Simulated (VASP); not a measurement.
# Os: vibrations by perturbation theory with PBEsol

Os:

```
CELL_PARAMETERS angstrom
2.69826 0.00000 0.00000
-1.34913 2.33676 0.00000
0.00000 0.00000 4.26949
ATOMIC_POSITIONS crystal
Os 0.33333 0.66667 0.25000
Os 0.66667 0.33333 0.75000
```

```json
{"Program": "VASP 6.6.1", "Task": "vibrations by perturbation theory", "Functional": "PBEsol", "Potentials or basis": "VASP PAW PBE potentials, release 64 (Os)", "Cutoff": "520 eV", "k mesh": "18 × 18 × 10", "Occupations": "fermi-dirac, width 0.15 eV", "Spin": "no spin polarisation", "Dipole correction": "no", "Further INCAR settings": "ALGO = Normal; EDIFF = 1e-08; IBRION = 8; NSW = 1"}
```

* Highest phonon frequency at Γ: 241 cm⁻¹

Phonon frequencies in cm⁻¹ (negative: imaginary):
```tsv
q point	frequencies
(0.000, 0.000, 0.000)	0 0 0 176 176 241
```

It took 5.8 min on 1 thread of AMD EPYC 7R13 Processor (Zen 3) (shared host), peak memory 0.66 GiB.

Caveat: the cell stands under pressure or tension, which shifts response properties.
